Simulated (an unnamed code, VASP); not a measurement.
One calculation of PbF2, two programs

```
Pb F
1.0
     2.12108    1.24910    3.46602
    -2.12108    1.24910    3.46602
     0.00000   -2.49820    3.46602
Pb F
1 2
Direct
  0.00000 0.00000 0.00000
  0.24995 0.24995 0.24995
  0.75005 0.75005 0.75005
```

Change from the starting cell: strain e2 = +0.02, atoms carried along.

Alike in both runs: task single point; functional PBE; k mesh 10 × 10 × 10; occupations gaussian, width 0.05 eV; no spin polarisation.

|  | VASP | unnamed code |
| --- | --- | --- |
| version | VASP 6.6.1 | unnamed code |
| potentials or method | VASP PAW PBE potentials, release 64 (Pb_d, F) | scalar-relativistic, plane waves, PAW |
| plane-wave cutoff (eV) | 520 | 420 |
| valence electrons in the cell | 28 | 28 |

The unnamed code gave:

* gap on the k mesh at the Fermi level (eV): 4.39
* least direct gap on the mesh (eV): 4.54
* pressure (GPa): -1.2
* traceless stress, the component that is largest in VASP (GPa): -0.62
* rms of the force components (eV/Å): 0.015

Question: Which values does VASP return?

Answer: gap on the k mesh at the Fermi level (eV): 4.38; least direct gap on the mesh (eV): 4.54; pressure (GPa): -1.4; traceless stress, the component that is largest in VASP (GPa): -0.63; rms of the force components (eV/Å): 0.015.

Atom by atom the forces differ by 0.000 eV/Å (rms over components). The functional is the same, so the differences come from potentials, cutoffs and numerics.

Neither program's run includes spin-orbit coupling.

Time and hardware:

|  | VASP | unnamed code |
| --- | --- | --- |
| wall time | not given | 6.7 s |
| run on | 1 core | 2 threads |
| processor | Intel Xeon 6975P-C (Granite Rapids) | Arm Neoverse V1 |
| launch command | `mpirun -np 1 vasp_std > vasp.out` | `dft run input.yaml --threads 2 --pin off --max-ram 2662MiB --backend cpu --events-out ev --progress --plain --runs-dir out` |

Each run was timed once on a shared host, so it is rough. A run may also have computed things that aren't shown. The unnamed code was a development build.
